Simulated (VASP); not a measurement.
Wanted: the native input for a VASP 6.6.1 run.

```yaml
Task: relaxation of cell and atoms
Functional: PBE
Potentials_or_basis: VASP PAW PBE potentials, release 64 (Cr_pv)
Cutoff: 600 eV
k_mesh: 28 × 28 × 28
Occupations: gaussian, width 0.1 eV
Spin: no spin polarisation
Dipole_correction: no
Further_INCAR_settings: ALGO = Normal; EDIFF = 1e-06; IBRION = 2; EDIFFG = -0.01; NSW = 100; ISIF = 3
```

The structure of Cr lies in POSCAR:

```
Cr
1.0
   -1.4227757737      1.4227757737      1.4227757737
    1.4227757737     -1.4227757737      1.4227757737
    1.4227757737      1.4227757737     -1.4227757737
Cr
1
Direct
    0.0000000000      0.0000000000      0.0000000000
```

One way to write it, as run:

INCAR

```
SYSTEM = Cr
ALGO     = Normal         ! electronic algorithm
EDIFF    = 1E-6           ! SCF threshold, eV
EDIFFG   = -0.01          ! ionic threshold
ENCUT    = 600            ! plane-wave cutoff, eV
GGA      = PE             ! functional
IBRION   = 2              ! ionic algorithm
ISIF     = 3              ! what is computed and relaxed
ISMEAR   = 0              ! smearing method
LASPH    = .True.         ! aspherical terms in the spheres
LCHARG   = .False.        ! write CHGCAR
LREAL    = .False.        ! projectors in reciprocal space
LWAVE    = .False.        ! write WAVECAR
NELM     = 100            ! most SCF steps
NSW      = 100            ! ionic steps
PREC     = Accurate       ! precision mode
SIGMA    = 0.1            ! smearing width, eV
```

KPOINTS

```
k-points
0
Gamma
  28 28 28
  0 0 0
```

Potentials or basis: VASP PAW PBE potentials, release 64 (Cr_pv).

Run with:

```console
$ cat potpaw_PBE.64/Cr_pv/POTCAR > POTCAR
$ mpirun -np 1 vasp_std > vasp.out
```

It gave:

| Item | Value |
| --- | --- |
| Pressure after relaxing | 0.1 GPa |
| Band gap on the k mesh | zero (band 6 reaches 13.46 eV, above the bottom of band 7 at 10.09 eV) |

Caveat: the relaxation stopped at its first step, so nothing moved; the run has no spin polarisation.

Wall time 65 s on 1 thread of Intel(R) Xeon(R) Platinum 8375C CPU @ 2.90GHz (Ice Lake), with other jobs on the host, peak memory 0.2 GiB.
